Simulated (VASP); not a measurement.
## WSe2: single point with r2SCAN

The system is WSe2, a slab with vacuum.

```xyz
3
Lattice="3.4139 0.0000 0.0000 -1.7069 2.8704 0.0000 0.0000 0.0000 31.2378" Properties=species:S:1:pos:R:3 pbc="T T T"
W     0.0000    1.9066    9.0000
Se    1.7069    0.9603   10.6435
Se    1.7069    0.9603    7.3565
```

This cell differs from its parent crystal: uniaxial x strain +3.0%.

```yaml
Program: VASP 6.6.1
Task: single point
Functional: r2SCAN
Potentials_or_basis: VASP PAW PBE potentials, release 64 (W_sv, Se)
Cutoff: 440 eV
k_mesh: 12 × 12 × 1
Occupations: gaussian, width 0.01 eV
Spin: no spin polarisation
Dipole_correction: yes
Further_INCAR_settings: ALGO = Normal; EDIFF = 1e-06; NBANDS = 20
```

```json
{
  "Largest force": "0.042 eV/Å",
  "Band gap on the k mesh": "1.46 eV"
}
```

Forces in eV/Å, atoms in the order of the input:
```
W    0.000 -0.003  0.000
Se   0.000  0.001  0.042
Se   0.000  0.001 -0.042
```

Levels at points of the mesh, in eV from the valence-band top:
| k point | band 10 | band 11 | band 12 | band 13 | band 14 | band 15 | band 16 | band 17 |
| --- | --- | --- | --- | --- | --- | --- | --- | --- |
| (0.00, 0.00, 0.00) | -2.04 | -1.59 | -1.39 | -0.08 | 2.90 | 3.05 | 3.06 | 3.33 |
| (0.50, 0.00, 0.00) | -3.11 | -2.10 | -1.12 | -1.00 | 2.27 | 2.77 | 4.05 | 4.63 |
| (0.00, 0.50, 0.00) | -3.43 | -2.00 | -1.44 | -0.86 | 2.36 | 2.79 | 3.97 | 4.51 |

It took 16 min on 1 thread of Oxide Virtual Turin-like Processor, on a shared host, peak memory 0.46 GiB.

Caveat: the cell differs from its parent crystal (uniaxial x strain +3.0%); the PAW data sets were made with another functional, which shifts forces and pressure a little; spin-orbit coupling is left out, which moves the levels of the heavy elements.
